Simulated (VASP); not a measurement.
Crystal: SiO2.

```
Si O
1.0
     4.94144    0.00176    0.02176
    -2.46920    4.39697   -0.04301
     0.02383   -0.04062    5.62265
Si O
3 6
Direct
  0.01572 0.49104 0.33709
  0.53061 0.50174 0.68103
  0.51100 0.98586 0.99960
  0.60350 0.78951 0.82796
  0.80086 0.56688 0.50594
  0.78343 0.20769 0.16903
  0.39383 0.18807 0.83674
  0.20890 0.43241 0.48469
  0.22118 0.80808 0.16663
```

Base run:

- Program: VASP 6.6.1
- Functional: PBE
- Potentials or basis: VASP PAW PBE potentials, release 64 (Si, O)
- Cutoff: 520 eV
- k mesh: 6 × 4 × 4
- Occupations: gaussian, width 0.02 eV
- Spin: no spin polarisation

Its results: band gap on the k mesh 5.33 eV, indirect (least direct gap 5.49 eV); pressure 11.2 GPa; largest force 14.221 eV/Å.

The run is repeated on the same cell with these changes: k mesh from 6 × 4 × 4 to 1 × 1 × 1. What comes out?

Band gap on the k mesh 5.44 eV; pressure 10.5 GPa; largest force 13.938 eV/Å.

Caveats: some runs use coarse meshes; forces of over 1 eV/Å act on the atoms, so gaps and moduli don't describe the material at rest.

A k mesh can miss the band edges.

Run times: of two timed runs behind this (PBE single point; inputs of 9 atoms), the shorter needed 6 s of wall time and the longer 1.7 min, on one MPI rank of Intel Xeon 6975P-C (Granite Rapids). Launch command of the longer: `mpirun -np 1 vasp_std > vasp.out`. The hosts were shared, so the times are rough.
